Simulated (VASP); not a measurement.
# AlGe4As (an interface model) in VASP: a series of runs, part 2 of 2

VASP 6.6.1. The steps go on from the part before.

## 3. Single point, PBEsol

INCAR

```
SYSTEM = AlGe4As
PREC = Accurate
ENCUT = 520
EDIFF = 1E-6
ISMEAR = -1
SIGMA = 0.05
LREAL = .False.
LASPH = .True.
NELM = 100
ALGO = Normal
ISIF = 2
LWAVE = .False.
LCHARG = .False.
GGA = PS
NBANDS = 76
```

KPOINTS

```
regular mesh
0
Gamma
  1 1 2
  0 0 0
```

POSCAR

```
AlGe4As
1.0
    2.8370490000     -2.8370490000      0.0000000000
    0.0000000000      0.0000000000      5.6740990000
   -8.5137620000     -8.5137620000      0.0000000000
Al Ge As
2 8 2
Direct
    0.0008020000      0.9946650000      0.6678840000
    0.5057050000      0.5210950000      0.8314600000
    0.9813830000      0.9967840000      0.9987660000
    0.0138180000      0.2520170000      0.4954810000
    0.0058270000      0.0013740000      0.3390060000
    0.9936900000      0.2502870000      0.1633030000
    0.5098160000      0.4952210000      0.5034030000
    0.5163810000      0.7715890000      0.3302590000
    0.5006230000      0.4940570000      0.1670350000
    0.4688020000      0.7601580000      0.9992390000
    0.0082320000      0.2515320000      0.8412160000
    0.5033260000      0.7373560000      0.6732390000
```

Potentials or basis: VASP PAW PBE potentials, release 64 (Al, Ge_d, As).

On the command line:

```bash
cat potpaw_PBE.64/Al/POTCAR potpaw_PBE.64/Ge_d/POTCAR potpaw_PBE.64/As/POTCAR > POTCAR
mpirun -np 1 vasp_std > vasp.out
```

OUTCAR:

```text
SYSTEM = AlGe4As
   PREC = Accurate
   ENCUT = 520
   EDIFF = 1E-6
   ISMEAR = -1
   LREAL = .False.
   LASPH = .True.
   NELM = 100
   ISIF = 2
   GGA = PS

 ion  position               nearest neighbor table
   1  0.001  0.995  0.668-  12 2.47  12 2.49   4 2.54  11 2.55
   2  0.506  0.521  0.831-  12 2.27  10 2.44  11 2.52  11 2.53
   3  0.981  0.997  0.999-  10 2.37  11 2.39   6 2.45  10 2.46
   4  0.014  0.252  0.495-   5 2.36   7 2.42   7 2.45   1 2.54
   5  0.006  0.001  0.339-   8 2.36   4 2.36   8 2.43   6 2.54
   6  0.994  0.250  0.163-   9 2.41   3 2.45   9 2.46   5 2.54
   7  0.510  0.495  0.503-   4 2.42   4 2.45  12 2.46   8 2.61
   8  0.516  0.772  0.330-   5 2.36   5 2.43   9 2.52   7 2.61
   9  0.501  0.494  0.167-   6 2.41   6 2.46   8 2.52  10 2.53
  10  0.469  0.760  0.999-   3 2.37   2 2.44   3 2.46   9 2.53
  11  0.008  0.252  0.841-   3 2.39   2 2.52   2 2.53   1 2.55
  12  0.503  0.737  0.673-   2 2.27   7 2.46   1 2.47   1 2.49

  LATTYP: Found a simple orthorhombic cell.
 ALAT       =     4.0121931729
 B/A-ratio  =     1.4142138116
 C/A-ratio  =     3.0009217324

  Lattice vectors:

 A1 = (   2.8370490000,  -2.8370490000,   0.0000000000)
 A2 = (   0.0000000000,   0.0000000000,   5.6740990000)
 A3 = (  -8.5137620000,  -8.5137620000,   0.0000000000)

Analysis of symmetry for initial positions (statically):
=====================================================================
 Subroutine PRICEL returns:
 Original cell was already a primitive cell.

 Routine SETGRP: Setting up the symmetry group for a
 simple orthorhombic supercell.

 Subroutine GETGRP returns: Found  1 space group operations
 (whereof  1 operations were pure point group operations)
 out of a pool of  8 trial point group operations.

The static configuration has the point symmetry C_1 .

Analysis of symmetry for dynamics (positions and initial velocities):
=====================================================================
 Subroutine PRICEL returns:
 Original cell was already a primitive cell.

 Routine SETGRP: Setting up the symmetry group for a
 simple orthorhombic supercell.

 Subroutine GETGRP returns: Found  1 space group operations
 (whereof  1 operations were pure point group operations)
 out of a pool of  8 trial point group operations.

The dynamic configuration has the point symmetry C_1 .

 Subroutine INISYM returns: Found  1 space group operations
 (whereof  1 operations are pure point group operations),
 and found     1 'primitive' translations

----------------------------------------------------------------------------------------

                                     Primitive cell

  volume of cell :     274.1039

  direct lattice vectors                    reciprocal lattice vectors
     2.837049000 -2.837049000  0.000000000     0.176239466 -0.176239466  0.000000000
     0.000000000  0.000000000  5.674099000     0.000000000  0.000000000  0.176239435
    -8.513762000 -8.513762000  0.000000000    -0.058728445 -0.058728445  0.000000000

  length of vectors
     4.012193173  5.674099000 12.040277687     0.249240243  0.176239435  0.083054563

  position of ions in fractional coordinates (direct lattice)
     0.000802000  0.994665000  0.667884000
     0.505705000  0.521095000  0.831460000
     0.981383000  0.996784000  0.998766000
[... 63 lines left out ...]
 SYSTEM =  AlGe4As
   PREC   = accura    normal or accurate (medium, high low for compatibility)
   ISTART =      0    job   : 0-new  1-cont  2-samecut
   ICHARG =      2    charge: 1-file 2-atom 10-const
   ISPIN  =      1    spin polarized calculation?
   LNONCOLLINEAR =      F non collinear calculations
   LSORBIT =      F    spin-orbit coupling
   LASPH  =      T    aspherical Exc in radial PAW
   ENCUT  =  520.0 eV  38.22 Ry    6.18 a.u.   7.46 10.55 22.39*2*pi/ulx,y,z
   NELM   =    100;   NELMIN=  2; NELMDL= -5     # of ELM steps
   EDIFF  = 0.1E-05   stopping-criterion for ELM
   LREAL  =      F    real-space projection
   EDIFFG = 0.1E-04   stopping-criterion for IOM
   NSW    =      0    number of steps for IOM
   IBRION =     -1    ionic relax: 0-MD 1-quasi-New 2-CG
   NFREE  =      0    steps in history (QN), initial steepest desc. (CG)
   ISIF   =      2    stress and relaxation
   ISYM   =      2    0-nonsym 1-usesym 2-fastsym
   POTIM  = 0.5000    time-step for ionic-motion
   TEBEG  =    0.0;   TEEND  =   0.0 temperature during run
   PSTRESS=    0.0 pullay stress
   NELECT =     128.0000    total number of electrons
   NUPDOWN=      -1.0000    fix difference up-down
   EMIN   =  10.00;   EMAX   =-10.00  energy-range for DOS
   EFERMI =   0.00;   METHOD = LEGACY
   ISMEAR =    -1;   SIGMA  =   0.05  broadening in eV -4-tet -1-fermi 0-gaus
   EFERMI_NEDOS =   21; number of points for ismear=-14 and -15
   IALGO  =     38    algorithm
   IMIX   =      4    mixing-type and parameters
     AMIX     =   0.40;   BMIX     =  1.00
     AMIX_MAG =   1.60;   BMIX_MAG =  1.00
  volume/ion in A,a.u.               =      22.84       154.15
  Fermi-wavevector in a.u.,A,eV,Ry     =   1.270105  2.400151 21.948477  1.613168
  Thomas-Fermi vector in A             =   2.403111
   LORBIT       =      0    0 simple, 1 ext, 2 COOP (PROOUT), +10 PAW based schemes
   GGA     = PS    functional components
   LHFCALC =     F    Hartree Fock is set to
   AEXX    =    0.0000 exact exchange contribution
   IVDW    =     0    specifies the selected vdW correction
   LEPSILON=     F    determine dielectric tensor
   LRPA    =     F    only Hartree local field effects (RPA)
 non-spin polarized calculation
  energy-cutoff  :      520.00
  volume of cell :      274.10
 maximum number of plane-waves:      7411
 NGX is ok and might be reduce to    30
   NGX = 15   NGY = 21   NGZ = 45

 number of electron     127.9999974 magnetization

 Free energy of the ion-electron system (eV)
  ---------------------------------------------------
  ext. energy  EPLUGINS =         0.00000000
  ---------------------------------------------------
  free energy    TOTEN  =       -41.51386548 eV

  energy without entropy =      -41.48596683  energy(sigma->0) =      -41.49991616

 E-fermi :   5.0142     XC(G=0):  -9.6746

 val. band max:        4.8892767306   @ k =   0.0000   0.0000   0.0000
 cond. band min:       5.1382341631   @ k =   0.0000   0.0000   0.0000
 fundamental gap:      0.2489574324
 Fermi energy:         5.0142390351

 k-point     1 :       0.0000    0.0000    0.0000
  band No.  band energies     occupation
      1     -19.9700      2.00000
      2     -19.9226      2.00000
      3     -19.8951      2.00000
      4     -19.8857      2.00000
      5     -19.8698      2.00000
      6     -19.8530      2.00000
[... 68 lines left out ...]
     75       8.4014      0.00000
     76       8.4967      0.00000

 k-point     2 :       0.0000    0.0000    0.5000
  band No.  band energies     occupation
      1     -19.9700      2.00000
      2     -19.9226      2.00000
      3     -19.8950      2.00000
      4     -19.8857      2.00000
      5     -19.8698      2.00000
      6     -19.8529      2.00000
[... 68 lines left out ...]
     75       7.8673      0.00000
     76       8.0333      0.00000

------------------------ aborting loop because EDIFF is reached ----------------------------------------

  FORCE on cell =-STRESS in cart. coord.  units (eV):
  Direction    XX          YY          ZZ          XY          YZ          ZX
  --------------------------------------------------------------------------------------
  -------------------------------------------------------------------------------------
  Total       21.2858276     20.9330491      9.0968398     -2.8676289      0.2347746      0.3751988
  in kB      124.4187619    122.3567206     53.1723536    -16.7617086      1.3722916      2.1930919
  external PRESSURE =      99.9826121 kB  Pullay stress =       0.0000000 kB

 VOLUME and BASIS-vectors are now :
 -----------------------------------------------------------------------------
  energy-cutoff  :      520.00
  volume of cell :      274.10
      direct lattice vectors                 reciprocal lattice vectors
     2.837049000 -2.837049000  0.000000000     0.176239466 -0.176239466  0.000000000
     0.000000000  0.000000000  5.674099000     0.000000000  0.000000000  0.176239435
    -8.513762000 -8.513762000  0.000000000    -0.058728445 -0.058728445  0.000000000

 POSITION                                       TOTAL-FORCE (eV/Angst)
 -----------------------------------------------------------------------------------
     -5.68393     -5.68848      5.64383        -0.200419     -0.348620     -0.239689
     -5.64414     -8.51356      2.95674        -0.649716     -0.766918     -2.306810
     -5.71902    -11.28749      5.65585        -0.767954      0.575012     -0.420411
     -4.17920     -4.25761      1.42997        -0.927600     -0.628795      0.369565
     -2.86968     -2.90275      0.00780         1.252858      0.209074     -0.023020
      1.42882     -4.20947      1.42015         0.054212     -0.633730      0.429080
     -2.83948     -5.73223      2.80993         0.342161     -0.001620     -0.103822
     -1.34675     -4.27674      4.37807        -0.821684      0.161232     -0.450054
     -0.00180     -2.84239      2.80333        -0.230091      0.285559     -0.111534
     -7.17727     -9.83730      4.31321         0.019802     -0.634762     -0.005543
     -7.13856     -7.18527      1.42722         1.107371      0.655130      1.350123
     -4.30384     -7.15976      4.18383         0.821060      1.128439      1.512114
 -----------------------------------------------------------------------------------
    total drift:                               -0.000565     -0.000088     -0.002056

  FREE ENERGIE OF THE ION-ELECTRON SYSTEM (eV)
  ---------------------------------------------------
  free  energy   TOTEN  =       -41.5138654769 eV

  energy  without entropy=      -41.4859668345  energy(sigma->0) =      -41.49991616
```

It took 58 s on 1 thread of Oxide Virtual Turin-like, shared host; peak memory 0.29 GiB.

What came out:

| Item | Value |
| --- | --- |
| Free energy | -41.5139 eV |
| Pressure | 10.0 GPa |
| Largest force | 2.516 eV/Å |
| Band gap on the k mesh | 0.25 eV |

Forces on the atoms (eV/Å):
```
Al  -0.200 -0.349 -0.240
Al  -0.650 -0.767 -2.307
Ge  -0.768  0.575 -0.420
Ge  -0.928 -0.629  0.370
Ge   1.253  0.209 -0.023
Ge   0.054 -0.634  0.429
Ge   0.342 -0.002 -0.104
Ge  -0.822  0.161 -0.450
Ge  -0.230  0.286 -0.112
Ge   0.020 -0.635 -0.006
As   1.107  0.655  1.350
As   0.821  1.128  1.512
```

Levels at points of the mesh, in eV from the valence-band top:
```csv
k point,band 62,band 63,band 64,band 65,band 66,band 67
"(0.00, 0.00, 0.00)",-0.27,-0.21,0.00,0.25,0.54,0.66
"(0.00, 0.00, 0.50)",-0.89,-0.48,-0.31,0.63,0.87,1.25
```

Caveat: the k points lie up to 1.57 Å⁻¹ apart, too coarse for converged energies, forces and pressures; semilocal functionals underestimate gaps, and a narrow one can read as zero; the PAW data sets were made with another functional, which shifts forces and pressure a little.
